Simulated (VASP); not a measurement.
Input of a VASP 6.6.1 run:

The input INCAR:

```
SYSTEM = Sb
PREC = Accurate
ENCUT = 520
EDIFF = 1E-6
ISMEAR = 0
SIGMA = 0.05
LREAL = .False.
LASPH = .True.
NELM = 60
ALGO = Normal
ISIF = 2
LWAVE = .False.
LCHARG = .False.
GGA = PE
NBANDS = 12
```

The input KPOINTS:

```
regular mesh
0
Gamma
  6 6 6
  0 0 0
```

File POSCAR:

```
Sb
1.0
    2.1865270037      1.2623919542      3.8714342779
   -2.1865270037      1.2623919542      3.8714342779
    0.0000000000     -2.5247839083      3.8714342779
Sb
2
Direct
    0.2312642614      0.2312642614      0.2312642614
    0.7687357386      0.7687357386      0.7687357386
```

Potentials or basis: VASP PAW PBE potentials, release 64 (Sb).

Launch:

```console
$ cat potpaw_PBE.64/Sb/POTCAR > POTCAR
$ mpirun -np 1 vasp_std > vasp.out
```

(1) Estimate the band gap on the k mesh.

(2) What does it give for the largest force?

(3) Predict the pressure.

## Answers

(1) zero (bands 5 and 6 overlap by 0.19 eV).

(2) 0.061 eV/Å.

(3) 0.2 GPa.

Caveat: spin-orbit coupling is left out, which moves the levels of the heavy elements.

Timing: the PBE single point behind this (2 atoms in its input) took 25 s on one MPI rank of AMD EPYC 7R13 (Zen 3). The host was shared with other jobs.
